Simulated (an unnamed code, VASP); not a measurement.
Ba3Al: VASP beside the unnamed code

File INCAR:

```
SYSTEM = Ba3Al
ALGO = Normal ; EDIFF = 1E-7
EDIFFG = -0.04 ; ENCUT = 600
GGA = PE ; IBRION = 2
ISIF = 3 ; ISMEAR = 0
LASPH = .True. ; LCHARG = .False.
LREAL = .False. ; LWAVE = .False.
NELM = 60 ; NSW = 90
PREC = Accurate ; SIGMA = 0.1
```

KPOINTS

```
k-points
0
Gamma
  6 6 6
  0 0 0
```

File POSCAR:

```
Ba3Al
1.0
   -2.4322058082      2.4322058082      5.4329792078
    2.4322058082     -2.4322058082      5.4329792078
    2.4322058082      2.4322058082     -5.4329792078
Ba Al
3 1
Direct
    0.5000000000      0.5000000000      0.0000000000
    0.2500000000      0.7500000000      0.5000000000
    0.7500000000      0.2500000000      0.5000000000
    0.0000000000      0.0000000000      0.0000000000
```

Input for the unnamed code:

```yaml
crystal:
  lattice:
    - [-2.4322058082, 2.4322058082, 5.4329792078]
    - [2.4322058082, -2.4322058082, 5.4329792078]
    - [2.4322058082, 2.4322058082, -5.4329792078]
  atoms:
    - { symbol: Ba, position: [0.5, 0.5, 0.0] }
    - { symbol: Ba, position: [0.25, 0.75, 0.5] }
    - { symbol: Ba, position: [0.75, 0.25, 0.5] }
    - { symbol: Al, position: [0.0, 0.0, 0.0] }
basis:
  ecutwfc: 420
kpoints:
  mp_grid: { grid: [6, 6, 6] }
hamiltonian:
  xc: pbe
scf:
  occupations: { method: gaussian, width: 0.1 }
  lower_state_search: "off"
output:
  forces: true
  stress: true
  eigenvalues: true
relax:
  adjacent_minimum: "off"
  f_tol: 0.04
  max_steps: 70
  cell: { stress_tol: 0.4 }
```

Alike in both runs: task relaxation of cell and atoms; functional PBE; k mesh 6 × 6 × 6; occupations gaussian, width 0.1 eV; no spin polarisation.

```csv
,VASP,unnamed code
version,VASP 6.6.1,unnamed code
potentials or method,"VASP PAW PBE potentials, release 64 (Ba_sv, Al), cutoff 600 eV","scalar-relativistic, plane waves, PAW"
valence electrons in the cell,33,33
```

|  | VASP | unnamed code | unnamed code less VASP |
| --- | --- | --- | --- |
| gap on the k mesh at the Fermi level, each at its own relaxed structure (eV) | none | none | - |
| relaxed volume (Å³/atom) | 43.11 | 42.07 | -1.046 |
| relaxed length of the cell vector where the two differ most in proportion (Å) | 6.631 | 6.630 | -0.0003 |

A gap of «none» marks a metal or a gap that the smearing closes.

Neither program's run includes spin-orbit coupling. Noted on VASP's run: the volume moved by over 15 %.

How long it took:

|  | VASP | unnamed code |
| --- | --- | --- |
| wall time | not given | 39 s |
| run on | 1 core | 1 thread |
| processor | Intel Xeon 8259CL | Arm Neoverse V2 |
| launch command | `mpirun -np 1 vasp_std > vasp.out` | `dft run input.yaml --threads 1 --pin off --max-ram 2560MiB --backend cpu --events-out ev --progress --plain --runs-dir out` |

Each run was timed once on a shared host, so it is rough. The unnamed code's time covers its whole relaxation, of 8 steps. The unnamed code was a development build.
